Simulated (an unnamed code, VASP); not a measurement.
Two plane-wave programs on Hg

The input INCAR:

```
SYSTEM = Hg
PREC = Accurate
ENCUT = 520
EDIFF = 1E-6
ISMEAR = 1
SIGMA = 0.01
LREAL = .FALSE.
LASPH = .TRUE.
NELM = 100
ALGO = Normal
ISIF = 2
LWAVE = .FALSE.
LCHARG = .TRUE.
GGA = CA
LELF = .TRUE.
LVHAR = .TRUE.
NBANDS = 12
```

The input KPOINTS:

```
regular mesh
0
G
  11 11 11
  0 0 0
```

The input POSCAR:

```
Hg
1.0
    1.7463233735      1.0082402698      2.1478810803
   -1.7463233735      1.0082402698      2.1478810803
    0.0000000000     -2.0164805396      2.1478810803
Hg
1
Direct
    0.0000000000      1.0000000000      0.0000000000
```

Input for the unnamed code:

```yaml
crystal:
  lattice:
    - [1.7463233735, 1.0082402698, 2.1478810803]
    - [-1.7463233735, 1.0082402698, 2.1478810803]
    - [0.0, -2.0164805396, 2.1478810803]
  atoms:
    - { symbol: Hg, position: [0.0, 1.0, 0.0] }
hamiltonian:
  xc: lda
  pseudopotentials:
    kind: paw
    paw:
      Hg: "pseudopotentials/Hg.paw"
basis:
  ecutwfc: 420
  fft_grid_basis: typed
kpoints:
  mp_grid: { grid: [11, 11, 11], shift: [0, 0, 0] }
magnetization:
  spin_polarized: false
scf:
  occupations: { method: methfessel_paxton, width: 0.01 }
  lower_state_search: "off"
output:
  stress: true
```

Alike in both runs: task single point; functional LDA; k mesh 11 × 11 × 11; occupations methfessel-paxton of order 1, width 0.01 eV; no spin polarisation.

|  | VASP | unnamed code |
| --- | --- | --- |
| version | VASP 6.6.1 | unnamed code |
| potentials or method | VASP PAW LDA potentials, release 64 (Hg), cutoff 520 eV | plane waves (420 eV) with PAW, scalar-relativistic |
| valence electrons in the cell | 12 | 20 |

|  | VASP | unnamed code | unnamed code less VASP |
| --- | --- | --- | --- |
| pressure (GPa) | 0.9 | 0.2 | -0.66 |
| traceless stress, the component that is largest in VASP (GPa) | 0.57 | 0.18 | -0.384 |

LDA's correlation is that of Perdew and Zunger in VASP and of Perdew and Wang (1992) in the unnamed code. VASP's potentials hold 12 valence electrons a cell and the unnamed code's 20, so a difference there can come from the potentials and not from the codes.

Neither program's run includes spin-orbit coupling.

Time and hardware:

|  | unnamed code | VASP |
| --- | --- | --- |
| wall time | 0.92 s | not given |
| run on | 2 threads | 1 core |
| processor | Arm Neoverse V2 | Intel Xeon 8259CL |
| launch command | `dft run input.yaml --threads 2 --pin off --max-ram 5120MiB --backend cpu --events-out ev --progress --plain --runs-dir out` | `mpirun -np 1 vasp_std > vasp.out` |

Each time is that of a single run on a shared host, so it is rough. A run may also have computed things that aren't shown. The unnamed code was a development build. These times show the scale of the cost.
